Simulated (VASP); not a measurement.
A run of VASP 6.6.1:

Contents of INCAR:

```
PREC = Accurate ; ENCUT = 520
EDIFF = 1E-7 ; ISMEAR = 0
SIGMA = 0.05 ; LREAL = F
LASPH = T ; NELM = 150
ALGO = Normal ; ISIF = 2
LWAVE = F ; LCHARG = F
ISPIN = 2 ; MAGMOM = 1.08 0
LORBIT = 11 ; LMAXMIX = 6
LDAU = T ; LDAUTYPE = 2
LDAUL = 3 -1 ; LDAUU = 6 0
LDAUJ = 0 0 ; LDAUPRINT = 1
GGA = PE ; NBANDS = 26
```

The input KPOINTS:

```
Automatic mesh
0
Gamma
  8 8 8
```

File POSCAR:

```
YbN
1.0
    0.0000000000      2.5811819695      2.5811819695
    2.5811819695      0.0000000000      2.5811819695
    2.5811819695      2.5811819695      0.0000000000
Yb N
1 1
Direct
    0.0387419412      0.0387419412     -0.0387419412
    0.2500000000      0.2500000000      0.2500000000
```

Potentials or basis: VASP PAW PBE potentials, release 64 (Yb, N).

Launch:

```console
$ cat potpaw_PBE.64/Yb/POTCAR potpaw_PBE.64/N/POTCAR > POTCAR
$ mpirun -np 1 vasp_std > vasp.out
```

Hardware: 1 thread of AMD EPYC 9R45 96-Core Processor (Zen 5), with other jobs on the host.

Q: Estimate the wall time of this run.

A: Wall time 6.5 min on 1 thread of AMD EPYC 9R45 96-Core Processor (Zen 5), on a shared host, peak memory 0.26 GiB. Counts: scf iterations 47, k points 95.
